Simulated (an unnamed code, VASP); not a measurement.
# One calculation of BaO, two programs

INCAR

```
SYSTEM = BaO
  PREC = Accurate
  ENCUT = 600
  EDIFF = 1E-6
  ISMEAR = 0
  SIGMA = 0.01
  LREAL = .False.
  LASPH = .True.
  NELM = 120
  ALGO = Normal
  ISIF = 2
  LWAVE = .False.
  LCHARG = .False.
  GGA = PE
  NBANDS = 15
  GGA_COMPAT = .False.
```

Contents of KPOINTS:

```
Automatic mesh
0
Gamma
  4 4 4
  0 0 0
```

The input POSCAR:

```
BaO
1.0
    0.0000000000      2.4963772400      2.4963772400
    2.4963772400      0.0000000000      2.4963772400
    2.4963772400      2.4963772400      0.0000000000
Ba O
1 1
Direct
    0.0000000000      0.0000000000      0.0000000000
    0.5000000000      0.5000000000      0.5000000000
```

Input for the unnamed code:

```yaml
crystal:
  lattice:
    - [0.0, 2.49637724, 2.49637724]
    - [2.49637724, 0.0, 2.49637724]
    - [2.49637724, 2.49637724, 0.0]
  atoms:
    - { symbol: Ba, position: [0.0, 0.0, 0.0] }
    - { symbol: O, position: [0.5, 0.5, 0.5] }
basis:
  precision: f64
  xc_grid: 2
  ecutwfc: 700
  ecutrho_ratio: 4
kpoints:
  mp_grid: { grid: [4, 4, 4], shift: [0, 0, 0] }
hamiltonian:
  xc: pbe
  dispersion: none
  pseudopotentials:
    kind: paw
    paw:
      Ba: "pseudopotentials/Ba.paw"
      O: "pseudopotentials/O.paw"
magnetization:
  spin_polarized: false
scf:
  lower_state_search: "off"
  max_iter: 200
  occupations: { method: fixed }
  convergence: { dr2_threshold: "1e-10 eV" }
output:
  forces: true
  stress: true
  eigenvalues: true
```

Alike in both runs: task single point; functional PBE; k mesh 4 × 4 × 4; no spin polarisation.

```csv
,VASP,unnamed code
version,VASP 6.6.1,unnamed-code-dev
potentials or method,"VASP PAW PBE potentials, release 64 (Ba_sv, O), cutoff 600 eV",hard PAW set made for 700 eV
occupations,"gaussian, width 0.01 eV",fixed
```

```csv
,VASP,unnamed code,unnamed code less VASP
gap on the k mesh at the Fermi level (eV),0.25,0.39,+0.140
```

The k mesh is coarse, so the values compare programs but aren't converged. Spin-orbit coupling is off throughout.
